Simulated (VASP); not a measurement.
# TaPtSe4 (F-43m) in VASP: notebook

Runs on TaPtSe4. Level: PBE. Tasks: single point.

Everything below comes from runs of VASP 6.6.1. Logs are shortened: lines on timing, memory, paths and dates and some standing lists are left out, and cuts for length are marked.

### 1 The cell of the first run

The structure is cubic, space group F-43m (No. 216). The conventional cell has a = 7.752 Å, b = 7.752 Å, c = 7.752 Å, α = 90.00°, β = 90.00°, γ = 90.00°. Ta (site symmetry -43m) has 12 Se at 3.21 Å and 4 Pt at 3.36 Å within 4.2 Å. Pt (site symmetry -43m) has 12 Se at 3.21 Å and 4 Ta at 3.36 Å within 4.2 Å. Within 3.6 Å of Se (site symmetry 3m) lie 6 Se at 2.73 to 2.75 Å and 3 Ta at 3.21 Å and 3 Pt at 3.21 Å.

The cell was generated, and may not be a known phase.

### 2 Single point, PBE, collinear spin

Input file INCAR:

```
ALGO = Normal
EDIFF = 1E-6
ENCUT = 500
GGA = PE
GGA_COMPAT = False
ISIF = 2
ISMEAR = 0
ISPIN = 2
LASPH = True
LCHARG = False
LMAXMIX = 4
LORBIT = 11
LREAL = False
LWAVE = False
MAGMOM = 1 1 0 0 0 0
NBANDS = 36
NELM = 200
PREC = Accurate
SIGMA = 0.1
```

Input file KPOINTS:

```
k-points
0
Gamma
  4 4 4
```

Input file POSCAR:

```
TaPtSe4
1.0
    0.0000000000      3.8762232142      3.8762232142
    3.8762232142      0.0000000000      3.8762232142
    3.8762232142      3.8762232142      0.0000000000
Ta Pt Se
1 1 4
Direct
    0.7500000000      0.7500000000      0.7500000000
    0.0000000000      0.0000000000      0.0000000000
    0.3753074197      0.3753074197      0.8740777408
    0.8740777408      0.3753074197      0.3753074197
    0.3753074197      0.3753074197      0.3753074197
    0.3753074197      0.8740777408      0.3753074197
```

Potentials or basis: VASP PAW PBE potentials, release 64 (Ta_pv, Pt, Se).

Started as:

```
cat potpaw_PBE.64/Ta_pv/POTCAR potpaw_PBE.64/Pt/POTCAR potpaw_PBE.64/Se/POTCAR > POTCAR
mpirun -np 1 vasp_std > vasp.out
```

OUTCAR:

```text
EDIFF = 1E-6
   ENCUT = 500
   GGA = PE
   ISIF = 2
   ISMEAR = 0
   ISPIN = 2
   LASPH = True
   LORBIT = 11
   LREAL = False
   NELM = 200
   PREC = Accurate

 ion  position               nearest neighbor table
   1  0.750  0.750  0.750-   2 3.36   2 3.36   2 3.36   2 3.36
   2  0.000  0.000  0.000-   1 3.36   1 3.36   1 3.36   1 3.36
   3  0.375  0.375  0.874-   4 2.73   5 2.73   6 2.73   5 2.75   6 2.75   4 2.75
   4  0.874  0.375  0.375-   3 2.73   5 2.73   6 2.73   5 2.75   3 2.75   6 2.75
   5  0.375  0.375  0.375-   3 2.73   4 2.73   6 2.73   3 2.75   6 2.75   4 2.75
   6  0.375  0.874  0.375-   3 2.73   4 2.73   5 2.73   3 2.75   5 2.75   4 2.75

  LATTYP: Found a face centered cubic cell.
 ALAT       =     7.7524464284

  Lattice vectors:

 A1 = (   0.0000000000,   3.8762232142,   3.8762232142)
 A2 = (   3.8762232142,   0.0000000000,   3.8762232142)
 A3 = (   3.8762232142,   3.8762232142,   0.0000000000)

Analysis of symmetry for initial positions (statically):
=====================================================================
 Subroutine PRICEL returns:
 Original cell was already a primitive cell.

 Routine SETGRP: Setting up the symmetry group for a
 face centered cubic supercell.

 Subroutine GETGRP returns: Found 24 space group operations
 (whereof 24 operations were pure point group operations)
 out of a pool of 48 trial point group operations.

The static configuration has the point symmetry T_d .

Analysis of symmetry for dynamics (positions and initial velocities):
=====================================================================
 Subroutine PRICEL returns:
 Original cell was already a primitive cell.

 Routine SETGRP: Setting up the symmetry group for a
 face centered cubic supercell.

 Subroutine GETGRP returns: Found 24 space group operations
 (whereof 24 operations were pure point group operations)
 out of a pool of 48 trial point group operations.

The dynamic configuration has the point symmetry T_d .

Analysis of structural, dynamic, and magnetic symmetry:
=====================================================================
 Subroutine PRICEL returns:
 Original cell was already a primitive cell.

 Routine SETGRP: Setting up the symmetry group for a
 face centered cubic supercell.

 Subroutine GETGRP returns: Found 24 space group operations
 (whereof 24 operations were pure point group operations)
 out of a pool of 48 trial point group operations.

The overall configuration has the point symmetry T_d .

 Subroutine INISYM returns: Found 24 space group operations
 (whereof 24 operations are pure point group operations),
 and found     1 'primitive' translations

----------------------------------------------------------------------------------------

                                     Primitive cell

  volume of cell :     116.4813

  direct lattice vectors                    reciprocal lattice vectors
     0.000000000  3.876223214  3.876223214    -0.128991540  0.128991540  0.128991540
     3.876223214  0.000000000  3.876223214     0.128991540 -0.128991540  0.128991540
     3.876223214  3.876223214  0.000000000     0.128991540  0.128991540 -0.128991540

  length of vectors
     5.481807440  5.481807440  5.481807440     0.223419900  0.223419900  0.223419900

  position of ions in fractional coordinates (direct lattice)
     0.750000000  0.750000000  0.750000000
     0.000000000  0.000000000  0.000000000
     0.375307420  0.375307420  0.874077741
     0.874077741  0.375307420  0.375307420
     0.375307420  0.375307420  0.375307420
     0.375307420  0.874077741  0.375307420

  ion indices of the primitive-cell ions
   primitive index   ion index
                 1           1
                 2           2
                 3           3
                 4           4
                 5           5
                 6           6

----------------------------------------------------------------------------------------

 KPOINTS: k-points

Automatic generation of k-mesh.
 Grid dimensions read from file:
 generate k-points for:    4    4    4

 Generating k-lattice:

  Cartesian coordinates                     Fractional coordinates (reciprocal lattice)
    -0.032247885  0.032247885  0.032247885     0.250000000  0.000000000  0.000000000
     0.032247885 -0.032247885  0.032247885     0.000000000  0.250000000  0.000000000
     0.032247885  0.032247885 -0.032247885     0.000000000  0.000000000  0.250000000

  Length of vectors
     0.055854975  0.055854975  0.055854975

  Shift w.r.t. Gamma in fractional coordinates (k-lattice)
     0.000000000  0.000000000  0.000000000

 Subroutine IBZKPT returns following result:
 ===========================================

 Found      8 irreducible k-points:

 Following reciprocal coordinates:
            Coordinates               Weight
  0.000000  0.000000  0.000000      1.000000
  0.250000  0.000000  0.000000      8.000000
  0.500000  0.000000  0.000000      4.000000
  0.250000  0.250000  0.000000      6.000000
  0.500000  0.250000  0.000000     24.000000
 -0.250000  0.250000  0.000000     12.000000
  0.500000  0.500000  0.000000      3.000000
 -0.250000  0.500000  0.250000      6.000000
   k-points           NKPTS =      8   k-points in BZ     NKDIM =      8   number of bands    NBANDS=     36
   number of dos      NEDOS =    301   number of ions     NIONS =      6
   total plane-waves  NPLWV =  64000
   dimension x,y,z NGX =    40 NGY =   40 NGZ =   40
   dimension x,y,z NGXF=    80 NGYF=   80 NGZF=   80
   ions per type =               1   1   4
   NGX,Y,Z   is equivalent  to a cutoff of  12.13, 12.13, 12.13 a.u.
   NGXF,Y,Z  is equivalent  to a cutoff of  24.26, 24.26, 24.26 a.u.
 SYSTEM =  unknown system
   PREC   = accura    normal or accurate (medium, high low for compatibility)
   ISTART =      0    job   : 0-new  1-cont  2-samecut
   ICHARG =      2    charge: 1-file 2-atom 10-const
   ISPIN  =      2    spin polarized calculation?
   LNONCOLLINEAR =      F non collinear calculations
   LSORBIT =      F    spin-orbit coupling
   LASPH  =      T    aspherical Exc in radial PAW
   ENCUT  =  500.0 eV  36.75 Ry    6.06 a.u.   9.99  9.99  9.99*2*pi/ulx,y,z
   NELM   =    200;   NELMIN=  2; NELMDL= -5     # of ELM steps
   EDIFF  = 0.1E-05   stopping-criterion for ELM
   LREAL  =      F    real-space projection
   EDIFFG = 0.1E-04   stopping-criterion for IOM
   NSW    =      0    number of steps for IOM
   IBRION =     -1    ionic relax: 0-MD 1-quasi-New 2-CG
   NFREE  =      0    steps in history (QN), initial steepest desc. (CG)
   ISIF   =      2    stress and relaxation
   ISYM   =      2    0-nonsym 1-usesym 2-fastsym
   POTIM  = 0.5000    time-step for ionic-motion
   TEBEG  =    0.0;   TEEND  =   0.0 temperature during run
   PSTRESS=    0.0 pullay stress
   NELECT =      45.0000    total number of electrons
   NUPDOWN=      -1.0000    fix difference up-down
   EMIN   =  10.00;   EMAX   =-10.00  energy-range for DOS
   EFERMI =   0.00;   METHOD = LEGACY
   ISMEAR =     0;   SIGMA  =   0.10  broadening in eV -4-tet -1-fermi 0-gaus
   EFERMI_NEDOS =   21; number of points for ismear=-14 and -15
   IALGO  =     38    algorithm
   IMIX   =      4    mixing-type and parameters
     AMIX     =   0.40;   BMIX     =  1.00
     AMIX_MAG =   1.60;   BMIX_MAG =  1.00
  volume/ion in A,a.u.               =      19.41       131.01
  Fermi-wavevector in a.u.,A,eV,Ry     =   1.192322  2.253162 19.342474  1.421632
  Thomas-Fermi vector in A             =   2.328363
   LORBIT       =     11    0 simple, 1 ext, 2 COOP (PROOUT), +10 PAW based schemes
   GGA     = PE    functional components
   LHFCALC =     F    Hartree Fock is set to
   AEXX    =    0.0000 exact exchange contribution
   IVDW    =     0    specifies the selected vdW correction
   LEPSILON=     F    determine dielectric tensor
   LRPA    =     F    only Hartree local field effects (RPA)
 spin polarized calculation
 Gauss-broadening in eV      SIGMA  =   0.10
  energy-cutoff  :      500.00
  volume of cell :      116.48
 maximum number of plane-waves:      2996
   NGX = 19   NGY = 19   NGZ = 19

 number of electron      44.9999995 magnetization      -0.0002116

 number of electron      44.9999995 magnetization       0.0000099

 Free energy of the ion-electron system (eV)
  ---------------------------------------------------
  ext. energy  EPLUGINS =         0.00000000
  ---------------------------------------------------
  free energy    TOTEN  =       -25.44080210 eV

  energy without entropy =      -25.41328284  energy(sigma->0) =      -25.42704247

 E-fermi :   6.8665     XC(G=0): -11.2428

 val. band max:        6.8000158416   @ k =   0.5000   0.2500   0.0000
 cond. band min:       6.9270519749   @ k =   0.5000   0.5000   0.0000
 fundamental gap:      0.1270361333
 Fermi energy:         6.8665189746

 spin component 1

 k-point     1 :       0.0000    0.0000    0.0000
  band No.  band energies     occupation
      1     -29.2254      1.00000
      2     -29.2254      1.00000
      3     -29.2254      1.00000
      4     -10.3676      1.00000
      5      -5.8314      1.00000
      6      -5.8314      1.00000
[... 26 lines left out ...]
     33       9.8263      0.00000
     34       9.8263      0.00000

 k-point     2 :       0.2500    0.0000    0.0000
  band No.  band energies     occupation
      1     -29.2258      1.00000
      2     -29.2254      1.00000
      3     -29.2254      1.00000
      4     -10.0616      1.00000
      5      -6.8918      1.00000
      6      -5.9158      1.00000
[... 26 lines left out ...]
     33      10.9171      0.00000
     34      12.9914      0.00000
[... 183 lines left out ...]
     33      13.0990      0.00000
     34      13.1342      0.00000

 k-point     8 :      -0.2500    0.5000    0.2500
  band No.  band energies     occupation
      1     -29.2261      1.00000
      2     -29.2259      1.00000
      3     -29.2257      1.00000
      4      -8.8309      1.00000
      5      -8.7166      1.00000
      6      -6.1883      1.00000
[... 26 lines left out ...]
     33      12.2457      0.00000
     34      13.0040      0.00000
 Fermi energy:         6.8665189746

 spin component 2

 k-point     1 :       0.0000    0.0000    0.0000
  band No.  band energies     occupation
      1     -29.2253      1.00000
      2     -29.2253      1.00000
      3     -29.2253      1.00000
      4     -10.3676      1.00000
      5      -5.8314      1.00000
      6      -5.8314      1.00000
[... 26 lines left out ...]
     33       9.8263      0.00000
     34       9.8263      0.00000

 k-point     2 :       0.2500    0.0000    0.0000
  band No.  band energies     occupation
      1     -29.2258      1.00000
      2     -29.2254      1.00000
      3     -29.2254      1.00000
      4     -10.0617      1.00000
      5      -6.8918      1.00000
      6      -5.9158      1.00000
[... 26 lines left out ...]
     33      10.9171      0.00000
     34      12.9914      0.00000
[... 183 lines left out ...]
     33      13.0991      0.00000
     34      13.1342      0.00000

 k-point     8 :      -0.2500    0.5000    0.2500
  band No.  band energies     occupation
      1     -29.2260      1.00000
      2     -29.2259      1.00000
      3     -29.2257      1.00000
      4      -8.8309      1.00000
      5      -8.7167      1.00000
      6      -6.1883      1.00000
[... 26 lines left out ...]
     33      12.2457      0.00000
     34      13.0040      0.00000
 [bands above 34 left out]

------------------------ aborting loop because EDIFF is reached ----------------------------------------

  FORCE on cell =-STRESS in cart. coord.  units (eV):
  Direction    XX          YY          ZZ          XY          YZ          ZX
  --------------------------------------------------------------------------------------
  -------------------------------------------------------------------------------------
  Total        0.0026580      0.0026580      0.0026580     -0.0000000      0.0000000     -0.0000000
  in kB        0.0365609      0.0365609      0.0365609     -0.0000000      0.0000000     -0.0000000
  external PRESSURE =       0.0365609 kB  Pullay stress =       0.0000000 kB

 VOLUME and BASIS-vectors are now :
 -----------------------------------------------------------------------------
  energy-cutoff  :      500.00
  volume of cell :      116.48
      direct lattice vectors                 reciprocal lattice vectors
     0.000000000  3.876223214  3.876223214    -0.128991540  0.128991540  0.128991540
     3.876223214  0.000000000  3.876223214     0.128991540 -0.128991540  0.128991540
     3.876223214  3.876223214  0.000000000     0.128991540  0.128991540 -0.128991540

 POSITION                                       TOTAL-FORCE (eV/Angst)
 -----------------------------------------------------------------------------------
      5.81433      5.81433      5.81433        -0.000000     -0.000000     -0.000000
      0.00000      0.00000      0.00000        -0.000000     -0.000000     -0.000000
      4.84290      4.84290      2.90955        -0.001113     -0.001113      0.001113
      2.90955      4.84290      4.84290         0.001113     -0.001113     -0.001113
      2.90955      2.90955      2.90955         0.001113      0.001113      0.001113
      4.84290      2.90955      4.84290        -0.001113      0.001113     -0.001113
 -----------------------------------------------------------------------------------
    total drift:                                0.000000      0.000000      0.000000

  FREE ENERGIE OF THE ION-ELECTRON SYSTEM (eV)
  ---------------------------------------------------
  free  energy   TOTEN  =       -25.4408020999 eV

  energy  without entropy=      -25.4132828441  energy(sigma->0) =      -25.42704247

 total charge

# of ion       s       p       d       tot
------------------------------------------
    1        0.254   6.015   2.099   8.367
    2        0.612   0.201   8.120   8.934
    3        1.557   2.061   0.095   3.714
    4        1.557   2.061   0.095   3.714
    5        1.557   2.061   0.095   3.714
    6        1.557   2.061   0.095   3.714
--------------------------------------------------
tot          7.095  14.461  10.599  32.155

 magnetization (x)

# of ion       s       p       d       tot
------------------------------------------
    1        0.000   0.000   0.000   0.000
    2       -0.000  -0.000  -0.000  -0.000
    3       -0.000  -0.000  -0.000  -0.000
    4       -0.000  -0.000  -0.000  -0.000
    5       -0.000  -0.000  -0.000  -0.000
    6       -0.000  -0.000  -0.000  -0.000
--------------------------------------------------
tot         -0.000  -0.000   0.000  -0.000
```

It took 93 s on 1 thread of Intel Xeon (Emerald Rapids), shared host; peak memory 0.31 GiB.

What came out:

* Free energy: -25.4408 eV
* Pressure: 0.0 GPa
* Net moment: 0.00 μB per cell
* Valence electrons inside the program's atomic spheres: Ta 8.37; Pt 8.93; Se 3.71

Caveat: spin-orbit coupling is left out, which moves the levels of the heavy elements.

### 3 Single point, PBE, collinear spin

This run uses another cell than the first one, of 22.03 Å³/atom.

Input file INCAR:

```
PREC = Accurate
ENCUT = 500
EDIFF = 1E-6
ISMEAR = 0
SIGMA = 0.1
LREAL = False
LASPH = True
NELM = 200
ALGO = Normal
ISIF = 2
LWAVE = False
LCHARG = False
ISPIN = 2
MAGMOM = 1 1 0 0 0 0
LORBIT = 11
LMAXMIX = 4
GGA = PE
NBANDS = 36
GGA_COMPAT = False
```

Input file KPOINTS:

```
Automatic mesh
0
Gamma
  4 4 4
```

Input file POSCAR:

```
TaPtSe4
1.0
    0.0000000000      4.0431486900      4.0431486900
    4.0431486900      0.0000000000      4.0431486900
    4.0431486900      4.0431486900      0.0000000000
Ta Pt Se
1 1 4
Direct
    0.2500000000      0.2500000000      0.2500000000
    0.0000000000      0.0000000000      0.0000000000
    0.1226459100      0.6257847000      0.6257847000
    0.6257847000      0.1226459100      0.6257847000
    0.6257847000      0.6257847000      0.1226459100
    0.6257847000      0.6257847000      0.6257847000
```

Potentials or basis: VASP PAW PBE potentials, release 64 (Ta_pv, Pt, Se).

Started as:

```
cat potpaw_PBE.64/Ta_pv/POTCAR potpaw_PBE.64/Pt/POTCAR potpaw_PBE.64/Se/POTCAR > POTCAR
mpirun -np 1 vasp_std > vasp.out
```

It took 96 s on 1 thread of Intel Xeon (Emerald Rapids), shared host; peak memory 0.34 GiB.

Results (log left out):

```
Free energy                                           : -24.9532 eV
Pressure                                              : -8.7 GPa
Largest force                                         : 0.200 eV/Å
Net moment                                            : 0.01 μB per cell
Valence electrons inside the program's atomic spheres : Ta 8.29; Pt 8.82; Se 3.65
```

Forces on the atoms (eV/Å):
```
Ta   0.000  0.000  0.000
Pt   0.000  0.000  0.000
Se  -0.115  0.115  0.115
Se   0.115 -0.115  0.115
Se   0.115  0.115 -0.115
Se  -0.115 -0.115 -0.115
```

Levels at points of the mesh, in eV from the Fermi level:
Spin up:
```tsv
k point	band 20	band 21	band 22	band 23	band 24	band 25
(0.00, 0.00, 0.00)	0.57	0.57	0.57	1.07	1.07	1.07
(0.50, 0.00, 0.00)	-0.89	-0.83	-0.83	0.19	0.19	0.57
(0.50, 0.50, 0.00)	-1.40	-1.21	-0.21	0.01	0.31	0.31
```
Spin down:
| k point | band 18 | band 19 | band 20 | band 21 | band 22 | band 23 | band 24 | band 25 | band 26 | band 27 |
| --- | --- | --- | --- | --- | --- | --- | --- | --- | --- | --- |
| (0.00, 0.00, 0.00) | -0.82 | -0.82 | 0.57 | 0.57 | 0.57 | 1.07 | 1.07 | 1.07 | 1.22 | 1.22 |
| (0.50, 0.00, 0.00) | -1.25 | -1.25 | -0.89 | -0.84 | -0.84 | 0.20 | 0.20 | 0.58 | 1.05 | 1.05 |
| (0.50, 0.50, 0.00) | -1.73 | -1.73 | -1.41 | -1.21 | -0.21 | 0.03 | 0.32 | 0.32 | 0.34 | 1.45 |

Caveat: the cell stands under tension; spin-orbit coupling is left out, which moves the levels of the heavy elements.
